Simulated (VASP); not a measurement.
# AlN (P6_3mc) in VASP: a series of runs

AlN is run at these levels: LDA; tasks: single point, relaxation of cell and atoms.

Everything below comes from runs of VASP 6.6.1. Logs are shortened: lines on timing, memory, paths and dates and some standing lists are left out, and cuts for length are marked.

**The experiment to reproduce.**

From “Self-assembly of well-separated AlN nanowires directly on sputtered metallic TiN films”, 2019, arxiv:1910.07391, for a bulk crystal of AlN at 10 K: band gap 6.034 eV (an exciton energy, a little under the gap).

The results are compared with them further down.

## Step 1: The cell of the first run

Symmetry: P6_3mc, No. 186, hexagonal system. The conventional cell has a = 3.089 Å, b = 3.089 Å, c = 4.943 Å, α = 90.00°, β = 90.00°, γ = 120.00°. Al (site symmetry 3m) has 4 N at 1.88 to 1.89 Å within 2.5 Å. Within 2.5 Å of N (site symmetry 3m) lie 4 Al at 1.88 to 1.89 Å.

## Step 2: Single point, LDA

Contents of INCAR:

```
PREC = Accurate
ENCUT = 520
EDIFF = 1E-6
ISMEAR = 0
SIGMA = 0.02
LREAL = False
LASPH = True
NELM = 60
ALGO = Normal
ISIF = 2
LWAVE = False
LCHARG = True
GGA = CA
LELF = True
LVHAR = True
NBANDS = 16
```

Contents of KPOINTS:

```
Automatic mesh
0
Gamma
  12 12 6
```

Contents of POSCAR:

```
AlN
1.0
    3.0888692429      0.0000000000      0.0000000000
   -1.5444346215      2.6750392333      0.0000000000
    0.0000000000      0.0000000000      4.9428802636
Al N
2 2
Direct
    0.3333333333      0.6666666667      0.0014967962
    0.6666666667      0.3333333333      0.5014967962
    0.3333333333      0.6666666667      0.3835032038
    0.6666666667      0.3333333333      0.8835032038
```

Potentials or basis: VASP PAW LDA potentials, release 64 (Al, N).

Command:

```sh
$ cat potpaw_LDA.64/Al/POTCAR potpaw_LDA.64/N/POTCAR > POTCAR
$ mpirun -np 1 vasp_std > vasp.out
```

OUTCAR:

```text
PREC = Accurate
   ENCUT = 520
   EDIFF = 1E-6
   ISMEAR = 0
   LREAL = False
   LASPH = True
   NELM = 60
   ISIF = 2
   GGA = CA

 ion  position               nearest neighbor table
   1  0.333  0.667  0.001-   4 1.88   4 1.88   4 1.88   3 1.89   2 3.05   2 3.05   2 3.05   2 3.05
                             2 3.05   2 3.05
   2  0.667  0.333  0.501-   3 1.88   3 1.88   3 1.88   4 1.89   1 3.05   1 3.05   1 3.05   1 3.05
                             1 3.05   1 3.05
   3  0.333  0.667  0.384-   2 1.88   2 1.88   2 1.88   1 1.89
   4  0.667  0.333  0.884-   1 1.88   1 1.88   1 1.88   2 1.89

  LATTYP: Found a hexagonal cell.
 ALAT       =     3.0888692429
 C/A-ratio  =     1.6002232127

  Lattice vectors:

 A1 = (   3.0888692429,   0.0000000000,   0.0000000000)
 A2 = (  -1.5444346215,   2.6750392333,   0.0000000000)
 A3 = (   0.0000000000,   0.0000000000,   4.9428802636)

Analysis of symmetry for initial positions (statically):
=====================================================================
 Subroutine PRICEL returns:
 Original cell was already a primitive cell.

 Routine SETGRP: Setting up the symmetry group for a
 hexagonal supercell.

 Subroutine GETGRP returns: Found 12 space group operations
 (whereof  6 operations were pure point group operations)
 out of a pool of 24 trial point group operations.

The static configuration has the point symmetry C_3v.
 The point group associated with its full space group is C_6v.

Analysis of symmetry for dynamics (positions and initial velocities):
=====================================================================
 Subroutine PRICEL returns:
 Original cell was already a primitive cell.

 Routine SETGRP: Setting up the symmetry group for a
 hexagonal supercell.

 Subroutine GETGRP returns: Found 12 space group operations
 (whereof  6 operations were pure point group operations)
 out of a pool of 24 trial point group operations.

The dynamic configuration has the point symmetry C_3v.
 The point group associated with its full space group is C_6v.

 Subroutine INISYM returns: Found 12 space group operations
 (whereof  6 operations are pure point group operations),
 and found     1 'primitive' translations

----------------------------------------------------------------------------------------

                                     Primitive cell

  volume of cell :      40.8423

  direct lattice vectors                    reciprocal lattice vectors
     3.088869243  0.000000000  0.000000000     0.323743066  0.186913146  0.000000000
    -1.544434621  2.675039233  0.000000000     0.000000000  0.373826293  0.000000000
     0.000000000  0.000000000  4.942880264     0.000000000  0.000000000  0.202311192

  length of vectors
     3.088869243  3.088869243  4.942880264     0.373826293  0.373826293  0.202311192

  position of ions in fractional coordinates (direct lattice)
     0.333333333  0.666666667  0.001496796
     0.666666667  0.333333333  0.501496796
     0.333333333  0.666666667  0.383503204
     0.666666667  0.333333333  0.883503204

  ion indices of the primitive-cell ions
   primitive index   ion index
                 1           1
                 2           2
                 3           3
                 4           4

----------------------------------------------------------------------------------------

 KPOINTS: Automatic mesh

Automatic generation of k-mesh.
 Grid dimensions read from file:
 generate k-points for:   12   12    6

 Generating k-lattice:

  Cartesian coordinates                     Fractional coordinates (reciprocal lattice)
     0.026978589  0.015576096  0.000000000     0.083333333  0.000000000  0.000000000
     0.000000000  0.031152191  0.000000000     0.000000000  0.083333333  0.000000000
     0.000000000  0.000000000  0.033718532     0.000000000  0.000000000  0.166666667

  Length of vectors
     0.031152191  0.031152191  0.033718532

  Shift w.r.t. Gamma in fractional coordinates (k-lattice)
     0.000000000  0.000000000  0.000000000

 Subroutine IBZKPT returns following result:
 ===========================================

 Found     76 irreducible k-points:

 Following reciprocal coordinates:
            Coordinates               Weight
  0.000000  0.000000  0.000000      1.000000
  0.083333 -0.000000  0.000000      6.000000
  0.166667 -0.000000  0.000000      6.000000
  0.250000 -0.000000  0.000000      6.000000
  0.333333 -0.000000  0.000000      6.000000
  0.416667 -0.000000  0.000000      6.000000
[... 16 lines left out ...]
  0.250000 -0.000000  0.166667     12.000000
  0.333333 -0.000000  0.166667     12.000000
 [... further k-points ...]
   k-points           NKPTS =     76   k-points in BZ     NKDIM =     76   number of bands    NBANDS=     16
   number of dos      NEDOS =    301   number of ions     NIONS =      4
   total plane-waves  NPLWV =  23040
   dimension x,y,z NGX =    24 NGY =   24 NGZ =   40
   dimension x,y,z NGXF=    48 NGYF=   48 NGZF=   80
   ions per type =               2   2
   NGX,Y,Z   is equivalent  to a cutoff of  12.92, 12.92, 13.45 a.u.
   NGXF,Y,Z  is equivalent  to a cutoff of  25.83, 25.83, 26.91 a.u.
 SYSTEM =  unknown system
   PREC   = accura    normal or accurate (medium, high low for compatibility)
   ISTART =      0    job   : 0-new  1-cont  2-samecut
   ICHARG =      2    charge: 1-file 2-atom 10-const
   ISPIN  =      1    spin polarized calculation?
   LNONCOLLINEAR =      F non collinear calculations
   LSORBIT =      F    spin-orbit coupling
   LASPH  =      T    aspherical Exc in radial PAW
   ENCUT  =  520.0 eV  38.22 Ry    6.18 a.u.   5.74  5.74  9.19*2*pi/ulx,y,z
   NELM   =     60;   NELMIN=  2; NELMDL= -5     # of ELM steps
   EDIFF  = 0.1E-05   stopping-criterion for ELM
   LREAL  =      F    real-space projection
   EDIFFG = 0.1E-04   stopping-criterion for IOM
   NSW    =      0    number of steps for IOM
   IBRION =     -1    ionic relax: 0-MD 1-quasi-New 2-CG
   NFREE  =      0    steps in history (QN), initial steepest desc. (CG)
   ISIF   =      2    stress and relaxation
   ISYM   =      2    0-nonsym 1-usesym 2-fastsym
   POTIM  = 0.5000    time-step for ionic-motion
   TEBEG  =    0.0;   TEEND  =   0.0 temperature during run
   PSTRESS=    0.0 pullay stress
   NELECT =      16.0000    total number of electrons
   NUPDOWN=      -1.0000    fix difference up-down
   EMIN   =  10.00;   EMAX   =-10.00  energy-range for DOS
   EFERMI =   0.00;   METHOD = LEGACY
   ISMEAR =     0;   SIGMA  =   0.02  broadening in eV -4-tet -1-fermi 0-gaus
   EFERMI_NEDOS =   21; number of points for ismear=-14 and -15
   IALGO  =     38    algorithm
   IMIX   =      4    mixing-type and parameters
     AMIX     =   0.40;   BMIX     =  1.00
     AMIX_MAG =   1.60;   BMIX_MAG =  1.00
  volume/ion in A,a.u.               =      10.21        68.90
  Fermi-wavevector in a.u.,A,eV,Ry     =   1.197875  2.263656 19.523067  1.434905
  Thomas-Fermi vector in A             =   2.333779
   LORBIT       =      0    0 simple, 1 ext, 2 COOP (PROOUT), +10 PAW based schemes
   GGA     = CA    functional components
   LHFCALC =     F    Hartree Fock is set to
   AEXX    =    0.0000 exact exchange contribution
   IVDW    =     0    specifies the selected vdW correction
   LEPSILON=     F    determine dielectric tensor
   LRPA    =     F    only Hartree local field effects (RPA)
 non-spin polarized calculation
 Gauss-broadening in eV      SIGMA  =   0.02
  energy-cutoff  :      520.00
  volume of cell :       40.84
 maximum number of plane-waves:      1124
 NGX is ok and might be reduce to    24

 number of electron      15.9999999 magnetization

 Free energy of the ion-electron system (eV)
  ---------------------------------------------------
  ext. energy  EPLUGINS =         0.00000000
  ---------------------------------------------------
  free energy    TOTEN  =       -32.84105574 eV

  energy without entropy =      -32.84105574  energy(sigma->0) =      -32.84105574

 E-fermi :   6.2851     XC(G=0): -11.3433

 val. band max:        6.1157830588   @ k =   0.0000   0.0000   0.0000
 cond. band min:      10.5384425013   @ k =   0.0000   0.0000   0.0000
 fundamental gap:      4.4226594425
 Fermi energy:         6.2850842180

 k-point     1 :       0.0000    0.0000    0.0000
  band No.  band energies     occupation
      1      -9.0584      2.00000
      2      -6.7639      2.00000
      3      -0.0390      2.00000
      4       5.2242      2.00000
      5       5.2242      2.00000
      6       5.8861      2.00000
[... 8 lines left out ...]
     15      19.2372      0.00000
     16      19.2372      0.00000

 k-point     2 :       0.0833   -0.0000    0.0000
  band No.  band energies     occupation
      1      -8.9655      2.00000
      2      -6.7104      2.00000
      3       0.0687      2.00000
      4       4.8028      2.00000
      5       5.1031      2.00000
      6       5.4806      2.00000
[... 8 lines left out ...]
     15      19.2872      0.00000
     16      19.3073      0.00000

 k-point     3 :       0.1667   -0.0000    0.0000
  band No.  band energies     occupation
      1      -8.6946      2.00000
      2      -6.5634      2.00000
      3       0.3863      2.00000
      4       3.7767      2.00000
      5       4.6040      2.00000
      6       4.8199      2.00000
[... 8 lines left out ...]
     15      18.4796      0.00000
     16      18.8675      0.00000

 k-point     4 :       0.2500   -0.0000    0.0000
  band No.  band energies     occupation
      1      -8.2708      2.00000
      2      -6.3681      2.00000
      3       0.8954      2.00000
      4       2.5763      2.00000
      5       3.6241      2.00000
      6       4.4962      2.00000
[... 8 lines left out ...]
     15      18.2519      0.00000
     16      19.3699      0.00000
[... 324 lines left out ...]
 k-point    22 :       0.1667   -0.0000    0.1667
  band No.  band energies     occupation
      1      -8.5881      2.00000
      2      -6.7667      2.00000
      3       0.7086      2.00000
      4       3.8508      2.00000
      5       4.3669      2.00000
      6       4.8784      2.00000
[... 8 lines left out ...]
     15      18.6318      0.00000
     16      19.0093      0.00000

 k-point    23 :       0.2500   -0.0000    0.1667
  band No.  band energies     occupation
      1      -8.1714      2.00000
      2      -6.5383      2.00000
      3       1.0588      2.00000
      4       2.7513      2.00000
      5       3.4318      2.00000
      6       4.5641      2.00000
[... 8 lines left out ...]
     15      18.5126      0.00000
     16      19.4398      0.00000

 k-point    24 :       0.3333   -0.0000    0.1667
  band No.  band energies     occupation
      1      -7.6594      2.00000
      2      -6.3285      2.00000
      3       1.0816      2.00000
      4       2.0976      2.00000
      5       2.6963      2.00000
      6       4.2901      2.00000
[... 8 lines left out ...]
     15      18.5801      0.00000
     16      20.4084      0.00000

 [... further k-points ...]

------------------------ aborting loop because EDIFF is reached ----------------------------------------

  FORCE on cell =-STRESS in cart. coord.  units (eV):
  Direction    XX          YY          ZZ          XY          YZ          ZX
  --------------------------------------------------------------------------------------
  -------------------------------------------------------------------------------------
  Total        0.1541353      0.1541353      0.1573537     -0.0000000      0.0000000      0.0000000
  in kB        6.0464858      6.0464858      6.1727362     -0.0000000      0.0000000      0.0000000
  external PRESSURE =       6.0885692 kB  Pullay stress =       0.0000000 kB

 VOLUME and BASIS-vectors are now :
 -----------------------------------------------------------------------------
  energy-cutoff  :      520.00
  volume of cell :       40.84
      direct lattice vectors                 reciprocal lattice vectors
     3.088869243  0.000000000  0.000000000     0.323743066  0.186913146  0.000000000
    -1.544434621  2.675039233  0.000000000     0.000000000  0.373826293  0.000000000
     0.000000000  0.000000000  4.942880264     0.000000000  0.000000000  0.202311192

 POSITION                                       TOTAL-FORCE (eV/Angst)
 -----------------------------------------------------------------------------------
     -0.00000      1.78336      0.00740        -0.000000     -0.000000     -0.000570
      1.54443      0.89168      2.47884        -0.000000      0.000000     -0.000570
     -0.00000      1.78336      1.89561        -0.000000      0.000000      0.000570
      1.54443      0.89168      4.36705         0.000000      0.000000      0.000570
 -----------------------------------------------------------------------------------
    total drift:                               -0.000000      0.000000     -0.000419

  FREE ENERGIE OF THE ION-ELECTRON SYSTEM (eV)
  ---------------------------------------------------
  free  energy   TOTEN  =       -32.8410557406 eV

  energy  without entropy=      -32.8410557406  energy(sigma->0) =      -32.84105574
```

Wall time 38 s (1 thread of AMD EPYC 7R13 (Zen 3), shared host); peak memory 0.13 GiB.

What came out:

```yaml
Free_energy: -32.8411 eV
Pressure: 0.6 GPa
Band_gap_on_the_k_mesh: 4.42 eV
```

Levels at points of the mesh, in eV from the valence-band top:
| k point | band 4 | band 5 | band 6 | band 7 | band 8 | band 9 | band 10 | band 11 | band 12 | band 13 |
| --- | --- | --- | --- | --- | --- | --- | --- | --- | --- | --- |
| (0.00, 0.00, 0.00) | -0.89 | -0.89 | -0.23 | -0.23 | 0.00 | 4.42 | 6.73 | 10.66 | 11.09 | 11.09 |
| (0.50, 0.00, 0.00) | -4.26 | -3.44 | -2.15 | -1.84 | -0.71 | 5.72 | 5.72 | 8.27 | 10.29 | 10.85 |
| (0.00, 0.00, 0.50) | -3.37 | -0.57 | -0.57 | -0.57 | -0.57 | 6.61 | 6.61 | 10.32 | 10.32 | 11.42 |
| (0.50, 0.00, 0.50) | -5.75 | -1.51 | -1.51 | -1.40 | -1.40 | 5.26 | 5.26 | 9.20 | 9.20 | 11.91 |

## Step 3: Relaxation of cell and atoms, LDA, target pressure 18 GPa, at which the enthalpy is minimised

This run uses another cell than the first one, of 9.89 Å³/atom.

Contents of INCAR:

```
SYSTEM = AlN
ALGO = Normal
EDIFF = 1E-6
EDIFFG = -0.001
ENCUT = 600
GGA = CA
IBRION = 2
ISIF = 3
ISMEAR = 0
LASPH = .True.
LCHARG = .False.
LREAL = .False.
LWAVE = .False.
NELM = 100
NSW = 80
PREC = Accurate
PSTRESS = 180.0
SIGMA = 0.01
```

Contents of KPOINTS:

```
k-points
0
Gamma
  12 12 6
  0 0 0
```

Contents of POSCAR:

```
AlN
1.0
    3.0590310360      0.0000000000      0.0000000000
   -1.5295155180      2.6491985881      0.0000000000
    0.0000000000      0.0000000000      4.8838965622
Al N
2 2
Direct
    0.3333333333      0.6666666667      0.0011544914
    0.6666666667      0.3333333333      0.5011544914
    0.3333333333      0.6666666667      0.3838455086
    0.6666666667      0.3333333333      0.8838455086
```

Potentials or basis: VASP PAW LDA potentials, release 64 (Al, N).

Command:

```sh
$ cat potpaw_LDA.64/Al/POTCAR potpaw_LDA.64/N/POTCAR > POTCAR
$ mpirun -np 1 vasp_std > vasp.out
```

Run time: 1.8 min. Hardware: 1 thread of AMD EPYC 7R13 (Zen 3), shared host; peak memory 0.14 GiB.

Results (log left out):

```
Free energy                                                : -32.6864 eV
Relaxed volume                                             : 9.51 Å³/atom
Relaxed cell                                               : a = 3.023 Å, b = 3.023 Å, c = 4.806 Å, α = 90.00°, β = 90.00°, γ = 120.00°
Space group after relaxing (to 0.1 Å)                      : P6_3mc (No. 186)
Energy change on relaxing (the run minimises the enthalpy) : +30.7 meV/atom
Ionic steps                                                : 9
Pressure after relaxing                                    : 18.0 GPa
Band gap on the k mesh                                     : 4.91 eV (least direct gap 5.03 eV)
```

Step by step:
| step | energy change (eV) | largest force (eV/Å) | pressure (GPa) | volume (Å³) |
| --- | --- | --- | --- | --- |
| 1 | 0.0000 | 0.0003 | 7.64 | 39.58 |
| 2 | 0.4487 | 0.0560 | 34.74 | 36.03 |
| 3 | 0.1197 | 0.0215 | 17.86 | 38.06 |
| 4 | 0.1231 | 0.0220 | 18.07 | 38.03 |
| 5 | 0.1234 | 0.0269 | 18.07 | 38.02 |
| 6 | 0.1237 | 0.0306 | 18.07 | 38.02 |
| 7 | 0.1238 | 0.0318 | 18.07 | 38.02 |
| 8 | 0.1221 | 0.0246 | 17.93 | 38.03 |
| 9 | 0.1228 | 0.0002 | 17.99 | 38.03 |

Final structure:
```
Al N
1.0
     3.02268    0.00000    0.00000
    -1.51134    2.61772    0.00000
     0.00000    0.00000    4.80582
Al N
2 2
Direct
  0.33333 0.66667 0.00053
  0.66667 0.33333 0.50053
  0.33333 0.66667 0.38447
  0.66667 0.33333 0.88447
```

Levels at points of the mesh, in eV from the valence-band top:
```csv
k point,band 5,band 6,band 7,band 8,band 9,band 10,band 11,band 12
"(0.00, 0.00, 0.00)",-1.02,-0.32,-0.32,0.00,5.03,7.26,11.25,11.49
"(0.50, 0.00, 0.00)",-3.65,-2.34,-1.99,-0.79,5.87,5.89,8.84,10.77
"(0.00, 0.00, 0.50)",-0.68,-0.68,-0.68,-0.68,7.17,7.17,10.89,10.89
"(0.50, 0.00, 0.50)",-1.66,-1.66,-1.49,-1.49,5.47,5.47,9.59,9.59
```

Caveat: the cell is relaxed towards a set pressure, so the run minimises the enthalpy, not the energy.

## Step 4: Against experiment

Step 2. Measured gap of AlN: 6.034 eV (an exciton energy, a little under the gap; 10 K; quoted in “Self-assembly of well-separated AlN nanowires directly on sputtered metallic TiN films”, 2019, arxiv:1910.07391). This calculation gives 4.42 eV (-1.61 eV). 2 values of this kind are on record (6.034 to 6.0343 eV); this one was drawn at random. The value is that of LDA on a finite k mesh, which can miss the band edges, without temperature or zero-point motion. Semilocal functionals fall short of measured gaps as a rule.
